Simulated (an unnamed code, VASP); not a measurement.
## Two plane-wave programs on TeWSe

INCAR

```
PREC = Accurate
ENCUT = 400
EDIFF = 1E-6
ISMEAR = 0
SIGMA = 0.04
LREAL = F
LASPH = T
NELM = 120
ALGO = Normal
ISIF = 2
LWAVE = F
LCHARG = F
LDIPOL = T
IDIPOL = 3
DIPOL = 0.5 0.5 0.636
GGA = PS
IVDW = 12
NBANDS = 20
GGA_COMPAT = F
NELMDL = -8
```

Contents of KPOINTS:

```
regular mesh
0
Gamma
  12 12 1
```

File POSCAR:

```
TeWSe
1.0
    3.2924392229      0.0000000000      0.0000000000
   -1.6462196114      2.8513360074      0.0000000000
    0.0000000000      0.0000000000     25.0400000000
Se W Te
1 1 1
Direct
    0.6666666667      0.3333333333      0.5665465671
    0.3333333333      0.6666666667      0.6322794890
    0.6666666667      0.3333333333      0.7082031709
```

Input for the unnamed code:

```yaml
crystal:
  lattice:
    - [3.2924392229, 0.0, 0.0]
    - [-1.6462196114, 2.8513360074, 0.0]
    - [0.0, 0.0, 25.04]
  atoms:
    - { symbol: Se, position: [0.6666666667, 0.3333333333, 0.5665465671] }
    - { symbol: W, position: [0.3333333333, 0.6666666667, 0.632279489] }
    - { symbol: Te, position: [0.6666666667, 0.3333333333, 0.7082031709] }
basis:
  ecutwfc: 420
kpoints:
  mp_grid: { grid: [12, 12, 1] }
hamiltonian:
  xc: pbesol
  dispersion: d3bj
  pseudopotentials: { kind: paw, paw: { folder: soft_1 } }
scf:
  occupations: { method: gaussian, width: 0.04 }
  n_extra_bands: 7
  max_iter: 160
output:
  forces: true
  eigenvalues: true
  write_density: true
  write_potential: true
  elf: true
  volumetric_format: npy
efield:
  axis: 3
  dipole_correction: true
```

Alike in both runs: task single point; functional PBEsol; dispersion D3(BJ); k mesh 12 × 12 × 1; occupations gaussian, width 0.04 eV; no spin polarisation.

```csv
,VASP,unnamed code
version,VASP 6.6.1,unnamed code
potentials or method,"VASP PAW PBE potentials, release 64 (Se, W_sv, Te)","scalar-relativistic, plane waves, PAW"
plane-wave cutoff (eV),400,420
valence electrons in the cell,26,46
```

|  | VASP | unnamed code | unnamed code less VASP |
| --- | --- | --- | --- |
| gap on the k mesh at the Fermi level (eV) | 1.45 | 1.45 | -0.004 |
| least direct gap on the mesh (eV) | 1.82 | 1.82 | -0.002 |
| rms of the force components (eV/Å) | 0.045 | 0.020 | -0.0246 |

VASP's potentials were made for PBE, not for PBEsol, and the unnamed code warns of the same on its side. Atom by atom the forces differ by 0.025 eV/Å (rms over components). VASP's potentials hold 26 valence electrons a cell and the unnamed code's 46, so a difference there can come from the potentials and not from the codes. The unnamed code's warnings: vacuum below fermi.

Spin-orbit coupling is off throughout.

Cost of the runs:

|  | unnamed code | VASP |
| --- | --- | --- |
| wall time | 13 s | not given |
| run on | 2 threads | 1 core |
| processor | Arm Neoverse V1 | Intel Xeon 8259CL |
| launch command | `dft run input.yaml --threads 2 --pin off --max-ram 5120MiB --backend cpu --events-out ev --progress --plain --runs-dir out` | `mpirun -np 1 vasp_std > vasp.out` |

Each run was timed once on a shared host, so it is rough. A time includes anything else that the run computed. The unnamed code was a development build.
